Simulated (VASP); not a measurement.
A run of VASP 6.6.1:

Contents of INCAR:

```
SYSTEM = MgO
ALGO = Normal
DIPOL = 0.5 0.5 0.500
EDIFF = 1E-6
ENCUT = 520
GGA_COMPAT = .False.
IDIPOL = 3
ISIF = 2
ISMEAR = 0
LASPH = .True.
LCHARG = .False.
LDIPOL = .True.
LREAL = .False.
LWAVE = .False.
NBANDS = 11
NELM = 120
NELMDL = -8
PREC = Accurate
SIGMA = 0.02
```

KPOINTS

```
k-points
0
Gamma
  9 9 1
  0 0 0
```

POSCAR

```
MgO
1.0
    3.2490000000      0.0000000000      0.0000000000
   -1.6245000000      2.8137165369      0.0000000000
    0.0000000000      0.0000000000     28.0000000000
Mg O
1 1
Direct
    0.3333333333      0.6666666667      0.5178571429
    0.6666666667      0.3333333333      0.4821428571
```

Potentials or basis: VASP PAW LDA potentials, release 64 (Mg, O).

Command:

```bash
$ cat potpaw_LDA.64/Mg/POTCAR potpaw_LDA.64/O/POTCAR > POTCAR
$ mpirun -np 1 vasp_std > vasp.out
```

Hardware: 1 thread of Intel Xeon 8481C (shared host).

Question: How long does it take, and how much memory?

Answer: Run time: 34 s on 1 thread of Intel Xeon 8481C (shared host), peak memory 0.27 GiB. Counts: scf iterations 28, k points 12.
